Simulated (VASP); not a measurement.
# Ti (Im-3m) in VASP: notebook

Runs on Ti. Level: LDA. Tasks: relaxation of cell and atoms, single point.

Program: VASP 6.6.1. These are calculated values, not measurements. Logs are shortened: lines on timing, memory, paths and dates and some standing lists are left out, and cuts for length are marked.

### Step 1. The cell of the first run

It takes space group Im-3m (No. 229, cubic). The conventional cell has a = 3.171 Å, b = 3.171 Å, c = 3.171 Å, α = 90.00°, β = 90.00°, γ = 90.00°. Within 3.6 Å of Ti (site symmetry m-3m) lie 14 Ti at 2.75 to 3.17 Å.

This isn't the form of Ti at room conditions, which is hcp.

### Step 2. Relaxation of cell and atoms, LDA

INCAR reads:

```
ALGO = Normal
EDIFF = 1E-7
EDIFFG = -0.002
ENCUT = 500
GGA = CA
GGA_COMPAT = False
IBRION = 2
ISIF = 3
ISMEAR = 0
LASPH = True
LCHARG = False
LREAL = False
LWAVE = False
NELM = 120
NELMIN = 4
NSW = 100
PREC = Accurate
SIGMA = 0.1
```

KPOINTS reads:

```
k-points
0
Gamma
  14 14 14
```

POSCAR reads:

```
Ti
1.0
   -1.5855511019      1.5855511019      1.5855511019
    1.5855511019     -1.5855511019      1.5855511019
    1.5855511019      1.5855511019     -1.5855511019
Ti
1
Direct
    0.0000000000      0.0000000000      0.0000000000
```

Potentials or basis: VASP PAW LDA potentials, release 64 (Ti_sv).

The run is started by

```
cat potpaw_LDA.64/Ti_sv/POTCAR > POTCAR
mpirun -np 1 vasp_std > vasp.out
```

OUTCAR:

```text
EDIFF = 1E-7
   EDIFFG = -0.002
   ENCUT = 500
   GGA = CA
   IBRION = 2
   ISIF = 3
   ISMEAR = 0
   LASPH = True
   LREAL = False
   NELM = 120
   NELMIN = 4
   NSW = 100
   PREC = Accurate

 ion  position               nearest neighbor table
   1  0.000  0.000  0.000-

  LATTYP: Found a body centered cubic cell.
 ALAT       =     3.1711022038

  Lattice vectors:

 A1 = (  -1.5855511019,   1.5855511019,   1.5855511019)
 A2 = (   1.5855511019,  -1.5855511019,   1.5855511019)
 A3 = (   1.5855511019,   1.5855511019,  -1.5855511019)

Analysis of symmetry for initial positions (statically):
=====================================================================
 Subroutine PRICEL returns:
 Original cell was already a primitive cell.

 Routine SETGRP: Setting up the symmetry group for a
 body centered cubic supercell.

 Subroutine GETGRP returns: Found 48 space group operations
 (whereof 48 operations were pure point group operations)
 out of a pool of 48 trial point group operations.

The static configuration has the point symmetry O_h .

Analysis of symmetry for dynamics (positions and initial velocities):
=====================================================================
 Subroutine PRICEL returns:
 Original cell was already a primitive cell.

 Routine SETGRP: Setting up the symmetry group for a
 body centered cubic supercell.

 Subroutine GETGRP returns: Found 48 space group operations
 (whereof 48 operations were pure point group operations)
 out of a pool of 48 trial point group operations.

The dynamic configuration has the point symmetry O_h .

 Subroutine INISYM returns: Found 48 space group operations
 (whereof 48 operations are pure point group operations),
 and found     1 'primitive' translations

----------------------------------------------------------------------------------------

                                     Primitive cell

  volume of cell :      15.9441

  direct lattice vectors                    reciprocal lattice vectors
    -1.585551102  1.585551102  1.585551102     0.000000000  0.315347767  0.315347767
     1.585551102 -1.585551102  1.585551102     0.315347767  0.000000000  0.315347767
     1.585551102  1.585551102 -1.585551102     0.315347767  0.315347767  0.000000000

  length of vectors
     2.746255066  2.746255066  2.746255066     0.445969089  0.445969089  0.445969089

  position of ions in fractional coordinates (direct lattice)
     0.000000000  0.000000000  0.000000000

  ion indices of the primitive-cell ions
   primitive index   ion index
                 1           1

----------------------------------------------------------------------------------------

 KPOINTS: k-points

Automatic generation of k-mesh.
 Grid dimensions read from file:
 generate k-points for:   14   14   14

 Generating k-lattice:

  Cartesian coordinates                     Fractional coordinates (reciprocal lattice)
     0.000000000  0.022524841  0.022524841     0.071428571  0.000000000  0.000000000
     0.022524841  0.000000000  0.022524841     0.000000000  0.071428571  0.000000000
     0.022524841  0.022524841  0.000000000     0.000000000  0.000000000  0.071428571

  Length of vectors
     0.031854935  0.031854935  0.031854935

  Shift w.r.t. Gamma in fractional coordinates (k-lattice)
     0.000000000  0.000000000  0.000000000

 Subroutine IBZKPT returns following result:
 ===========================================

 Found    104 irreducible k-points:

 Following reciprocal coordinates:
            Coordinates               Weight
  0.000000  0.000000  0.000000      1.000000
  0.071429  0.000000  0.000000     12.000000
  0.142857  0.000000  0.000000     12.000000
  0.214286  0.000000  0.000000     12.000000
  0.285714  0.000000  0.000000     12.000000
  0.357143  0.000000  0.000000     12.000000
[... 16 lines left out ...]
  0.285714  0.285714  0.000000     24.000000
  0.357143  0.285714 -0.000000     24.000000
 [... further k-points ...]
   k-points           NKPTS =    104   k-points in BZ     NKDIM =    104   number of bands    NBANDS=     10
   number of dos      NEDOS =    301   number of ions     NIONS =      1
   total plane-waves  NPLWV =   8000
   dimension x,y,z NGX =    20 NGY =   20 NGZ =   20
   dimension x,y,z NGXF=    40 NGYF=   40 NGZF=   40
   ions per type =               1
   NGX,Y,Z   is equivalent  to a cutoff of  12.11, 12.11, 12.11 a.u.
   NGXF,Y,Z  is equivalent  to a cutoff of  24.21, 24.21, 24.21 a.u.
 SYSTEM =  unknown system
   PREC   = accura    normal or accurate (medium, high low for compatibility)
   ISTART =      0    job   : 0-new  1-cont  2-samecut
   ICHARG =      2    charge: 1-file 2-atom 10-const
   ISPIN  =      1    spin polarized calculation?
   LNONCOLLINEAR =      F non collinear calculations
   LSORBIT =      F    spin-orbit coupling
   LASPH  =      T    aspherical Exc in radial PAW
   ENCUT  =  500.0 eV  36.75 Ry    6.06 a.u.   5.01  5.01  5.01*2*pi/ulx,y,z
   NELM   =    120;   NELMIN=  4; NELMDL= -5     # of ELM steps
   EDIFF  = 0.1E-06   stopping-criterion for ELM
   LREAL  =      F    real-space projection
   EDIFFG = -.2E-02   stopping-criterion for IOM
   NSW    =    100    number of steps for IOM
   IBRION =      2    ionic relax: 0-MD 1-quasi-New 2-CG
   NFREE  =      1    steps in history (QN), initial steepest desc. (CG)
   ISIF   =      3    stress and relaxation
   ISYM   =      2    0-nonsym 1-usesym 2-fastsym
   POTIM  = 0.5000    time-step for ionic-motion
   TEBEG  =    0.0;   TEEND  =   0.0 temperature during run
   PSTRESS=    0.0 pullay stress
   NELECT =      12.0000    total number of electrons
   NUPDOWN=      -1.0000    fix difference up-down
   EMIN   =  10.00;   EMAX   =-10.00  energy-range for DOS
   EFERMI =   0.00;   METHOD = LEGACY
   ISMEAR =     0;   SIGMA  =   0.10  broadening in eV -4-tet -1-fermi 0-gaus
   EFERMI_NEDOS =   21; number of points for ismear=-14 and -15
   IALGO  =     38    algorithm
   IMIX   =      4    mixing-type and parameters
     AMIX     =   0.40;   BMIX     =  1.00
     AMIX_MAG =   1.60;   BMIX_MAG =  1.00
  volume/ion in A,a.u.               =      15.94       107.60
  Fermi-wavevector in a.u.,A,eV,Ry     =   1.489138  2.814063 30.171363  2.217533
  Thomas-Fermi vector in A             =   2.602085
   LORBIT       =      0    0 simple, 1 ext, 2 COOP (PROOUT), +10 PAW based schemes
   GGA     = CA    functional components
   LHFCALC =     F    Hartree Fock is set to
   AEXX    =    0.0000 exact exchange contribution
   IVDW    =     0    specifies the selected vdW correction
   LEPSILON=     F    determine dielectric tensor
   LRPA    =     F    only Hartree local field effects (RPA)
 conjugate gradient relaxation of ions
 non-spin polarized calculation
 Gauss-broadening in eV      SIGMA  =   0.10
  energy-cutoff  :      500.00
  volume of cell :       15.94
 maximum number of plane-waves:       418
   NGX =  9   NGY =  9   NGZ =  9

--------------------------------------- Ionic step        1  -------------------------------------------

 number of electron      11.9999999 magnetization

 Free energy of the ion-electron system (eV)
  ---------------------------------------------------
  ext. energy  EPLUGINS =         0.00000000
  ---------------------------------------------------
  free energy    TOTEN  =        -8.46550348 eV

  energy without entropy =       -8.45590585  energy(sigma->0) =       -8.46070466

------------------------ aborting loop because EDIFF is reached ----------------------------------------

  FORCE on cell =-STRESS in cart. coord.  units (eV):
  Direction    XX          YY          ZZ          XY          YZ          ZX
  --------------------------------------------------------------------------------------
  -------------------------------------------------------------------------------------
  Total       -0.0981908     -0.0981908     -0.0981908     -0.0000000     -0.0000000      0.0000000
  in kB       -9.8668959     -9.8668959     -9.8668959     -0.0000000     -0.0000000      0.0000000
  external PRESSURE =      -9.8668959 kB  Pullay stress =       0.0000000 kB
[... 55 lines left out ...]
  energy  without entropy=       -8.4566901559  energy(sigma->0) =       -8.46121508

--------------------------------------- Ionic step        3  -------------------------------------------

 number of electron      11.9999997 magnetization

 Free energy of the ion-electron system (eV)
  ---------------------------------------------------
  ext. energy  EPLUGINS =         0.00000000
  ---------------------------------------------------
  free energy    TOTEN  =        -8.46593286 eV

  energy without entropy =       -8.45667076  energy(sigma->0) =       -8.46130181

 E-fermi :   8.8567     XC(G=0): -12.2365

 val. band max:        8.8565072256   @ k =  -0.4286  -0.4286   0.0714
 cond. band min:       8.8731149840   @ k =   0.2143   0.2143   0.0000
 fundamental gap:      0.0166077585
 Fermi energy:         8.8567055405

 k-point     1 :       0.0000    0.0000    0.0000
  band No.  band energies     occupation
      1     -46.8017      2.00000
      2     -22.8936      2.00000
      3     -22.8936      2.00000
      4     -22.8936      2.00000
      5       2.8065      2.00000
      6       9.8890      0.00000
      7       9.8890      0.00000
      8       9.8890      0.00000
      9      11.8814      0.00000
     10      11.8814      0.00000
[... 287 lines left out ...]
 k-point    24 :       0.3571    0.2857   -0.0000
  band No.  band energies     occupation
      1     -46.5753      2.00000
      2     -23.6063      2.00000
      3     -23.4603      2.00000
      4     -23.0073      2.00000
      5       7.6291      2.00000
      6       8.2696      2.00000
      7       8.5634      1.99997
      8      12.0163      0.00000
      9      12.2892      0.00000
     10      16.8585      0.00000

 [... further k-points ...]

------------------------ aborting loop because EDIFF is reached ----------------------------------------

  FORCE on cell =-STRESS in cart. coord.  units (eV):
  Direction    XX          YY          ZZ          XY          YZ          ZX
  --------------------------------------------------------------------------------------
  -------------------------------------------------------------------------------------
  Total        0.0009742      0.0009742      0.0009742      0.0000000     -0.0000000     -0.0000000
  in kB        0.0987384      0.0987384      0.0987384      0.0000000     -0.0000000     -0.0000000
  external PRESSURE =       0.0987384 kB  Pullay stress =       0.0000000 kB
[... 16 lines left out ...]
  FREE ENERGIE OF THE ION-ELECTRON SYSTEM (eV)
  ---------------------------------------------------
  free  energy   TOTEN  =        -8.4659328580 eV

  energy  without entropy=       -8.4566707632  energy(sigma->0) =       -8.46130181

 reached required accuracy - stopping structural energy minimisation
```

Wall time 53 s (1 thread of Intel Xeon 8481C, shared host); peak memory 0.13 GiB.

Results:

```yaml
Free_energy: -8.4659 eV
Relaxed_volume: 15.81 Å³/atom
Relaxed_cell: a = 2.738 Å, b = 2.738 Å, c = 2.738 Å, α = 109.47°, β = 109.47°, γ = 109.47°
Space_group_after_relaxing_to_0.1_Å: Im-3m (No. 229)
Energy_gained_by_relaxing: 0.4 meV/atom
Ionic_steps: 3
Pressure_after_relaxing: 0.0 GPa
Band_gap_on_the_k_mesh: zero (bands 6 and 7 overlap by 1.74 eV)
```

Step by step:
```
step  energy change (eV)  largest force (eV/Å)  pressure (GPa)  volume (Å³)
   1              0.0000                0.0000           -0.99        15.94
   2             -0.0002                0.0000            0.68        15.72
   3             -0.0004                0.0000            0.01        15.81
```

Final structure:
```cif
data_structure
_symmetry_space_group_name_H-M 'P 1'
_symmetry_Int_Tables_number 1
_cell_length_a 2.7384
_cell_length_b 2.7384
_cell_length_c 2.7384
_cell_angle_alpha 109.471
_cell_angle_beta 109.471
_cell_angle_gamma 109.471
_cell_volume 15.81
loop_
_atom_site_label
_atom_site_type_symbol
_atom_site_fract_x
_atom_site_fract_y
_atom_site_fract_z
_atom_site_occupancy
Ti1 Ti 0.00000 0.00000 0.00000 1
```

Levels at points of the mesh, in eV from the Fermi level:
```tsv
k point	band 4	band 5	band 6	band 7	band 8	band 9
(0.00, 0.00, 0.00)	-31.75	-6.05	1.03	1.03	1.03	3.02
(0.50, 0.00, 0.00)	-31.76	-2.68	-0.53	1.57	3.03	3.42
(0.50, 0.50, 0.50)	-32.38	-2.44	-2.44	4.39	4.39	4.39
```

### Step 3. Single point, LDA

This run uses another cell than the first one, of 15.99 Å³/atom.

INCAR reads:

```
  ALGO = Normal
  EDIFF = 1E-6
  ENCUT = 500
  GGA = CA
  GGA_COMPAT = F
  ISIF = 2
  ISMEAR = -1
  LASPH = T
  LCHARG = F
  LREAL = F
  LWAVE = F
  NBANDS = 12
  NELM = 120
  PREC = Accurate
  SIGMA = 0.15
```

KPOINTS reads:

```
k-points
0
Gamma
  16 16 16
```

POSCAR reads:

```
Ti
1.0
   -1.5869560583      1.5869560583      1.5869560583
    1.5869560583     -1.5869560583      1.5869560583
    1.5869560583      1.5869560583     -1.5869560583
Ti
1
Direct
    0.0000000000      0.0000000000      0.0000000000
```

Potentials or basis: VASP PAW LDA potentials, release 64 (Ti_sv).

The run is started by

```
cat potpaw_LDA.64/Ti_sv/POTCAR > POTCAR
mpirun -np 1 vasp_std > vasp.out
```

OUTCAR:

```text
EDIFF = 1E-6
   ENCUT = 500
   GGA = CA
   ISIF = 2
   ISMEAR = -1
   LASPH = T
   LREAL = F
   NELM = 120
   PREC = Accurate

 ion  position               nearest neighbor table
   1  0.000  0.000  0.000-

  LATTYP: Found a body centered cubic cell.
 ALAT       =     3.1739121166

  Lattice vectors:

 A1 = (  -1.5869560583,   1.5869560583,   1.5869560583)
 A2 = (   1.5869560583,  -1.5869560583,   1.5869560583)
 A3 = (   1.5869560583,   1.5869560583,  -1.5869560583)

Analysis of symmetry for initial positions (statically):
=====================================================================
 Subroutine PRICEL returns:
 Original cell was already a primitive cell.

 Routine SETGRP: Setting up the symmetry group for a
 body centered cubic supercell.

 Subroutine GETGRP returns: Found 48 space group operations
 (whereof 48 operations were pure point group operations)
 out of a pool of 48 trial point group operations.

The static configuration has the point symmetry O_h .

[... 165 lines left out ...]
  band No.  band energies     occupation
      1     -46.9442      2.00000
      2     -23.0546      2.00000
      3     -23.0546      2.00000
      4     -23.0546      2.00000
      5       2.7006      2.00000
      6       9.7553      0.00219
      7       9.7553      0.00219
      8       9.7553      0.00219
      9      11.7208      0.00000
     10      11.7208      0.00000
     11      26.8204      0.00000
     12      26.8204      0.00000
[... 331 lines left out ...]
 k-point    24 :       0.2500    0.1875    0.0000
  band No.  band energies     occupation
      1     -46.7732      2.00000
      2     -23.7612      2.00000
      3     -23.3402      2.00000
      4     -23.1307      2.00000
      5       6.4250      2.00000
      6       8.3026      1.89269
      7       8.7555      0.92527
      8      11.3789      0.00000
      9      12.1639      0.00000
     10      13.4097      0.00000
     11      21.1860      0.00000
     12      22.1909      0.00000

 [... further k-points ...]

------------------------ aborting loop because EDIFF is reached ----------------------------------------

  FORCE on cell =-STRESS in cart. coord.  units (eV):
  Direction    XX          YY          ZZ          XY          YZ          ZX
  --------------------------------------------------------------------------------------
  -------------------------------------------------------------------------------------
  Total       -0.0166090     -0.0166090     -0.0166090     -0.0000000     -0.0000000      0.0000000
  in kB       -1.6645593     -1.6645593     -1.6645593     -0.0000000     -0.0000000      0.0000000
  external PRESSURE =      -1.6645593 kB  Pullay stress =       0.0000000 kB

 VOLUME and BASIS-vectors are now :
 -----------------------------------------------------------------------------
  energy-cutoff  :      500.00
  volume of cell :       15.99
      direct lattice vectors                 reciprocal lattice vectors
    -1.586956058  1.586956058  1.586956058     0.000000000  0.315068585  0.315068585
     1.586956058 -1.586956058  1.586956058     0.315068585  0.000000000  0.315068585
     1.586956058  1.586956058 -1.586956058     0.315068585  0.315068585  0.000000000

 POSITION                                       TOTAL-FORCE (eV/Angst)
 -----------------------------------------------------------------------------------
      0.00000      0.00000      0.00000         0.000000      0.000000     -0.000000
 -----------------------------------------------------------------------------------
    total drift:                                0.000000     -0.000000      0.000000

  FREE ENERGIE OF THE ION-ELECTRON SYSTEM (eV)
  ---------------------------------------------------
  free  energy   TOTEN  =        -8.5371145579 eV

  energy  without entropy=       -8.3857288831  energy(sigma->0) =       -8.46142172
```

OSZICAR:

```text
N       E                     dE             d eps       ncg     rms          rms(c)
DAV:   1     0.861287840112E+02    0.86129E+02   -0.64401E+03  3488   0.119E+03
DAV:   2    -0.536284254148E+01   -0.91492E+02   -0.88961E+02  3536   0.294E+02
DAV:   3    -0.934042843206E+01   -0.39776E+01   -0.39286E+01  4592   0.641E+01
DAV:   4    -0.943859865123E+01   -0.98170E-01   -0.98064E-01  3956   0.868E+00
DAV:   5    -0.944107254994E+01   -0.24739E-02   -0.24738E-02  3984   0.123E+00    0.872E+00
DAV:   6    -0.853501079923E+01    0.90606E+00   -0.19524E+00  3784   0.203E+01    0.235E+00
DAV:   7    -0.852706726503E+01    0.79435E-02   -0.77058E-02  4136   0.298E+00    0.131E+00
DAV:   8    -0.853672207317E+01   -0.96548E-02   -0.40134E-02  3688   0.243E+00    0.122E-01
DAV:   9    -0.853707956843E+01   -0.35750E-03   -0.26204E-03  4192   0.510E-01    0.796E-02
DAV:  10    -0.853712708888E+01   -0.47520E-04   -0.34739E-04  3768   0.212E-01    0.171E-02
DAV:  11    -0.853711552997E+01    0.11559E-04   -0.34933E-05  3856   0.898E-02    0.102E-02
DAV:  12    -0.853711455787E+01    0.97210E-06   -0.23411E-06  3796   0.157E-02
   1 F= -.85371146E+01 E0= -.84614217E+01  d E =-.151386E+00
```

stdout:

```text
POSCAR found type information on POSCAR Ti
 POSCAR found :  1 types and       1 ions
 scaLAPACK will be used
 LDA part: xc-table for (Slater(with rela. corr.)+CA(PZ))
 , standard interpolation
 POSCAR, INCAR and KPOINTS ok, starting setup
 FFT: planning ... GRIDC
 FFT: planning ... GRID_SOFT
 FFT: planning ... GRID
 WAVECAR not read
 entering main loop
```

It took 15 s on 1 thread of Intel Xeon (Emerald Rapids), shared host; peak memory 0.14 GiB.

Results:

* Free energy: -8.5371 eV
* Pressure: -0.2 GPa
* Band gap on the k mesh: zero (bands 6 and 7 overlap by 1.72 eV)

The gap in the log of VASP goes by the Fermi energy; the results here count the filled bands.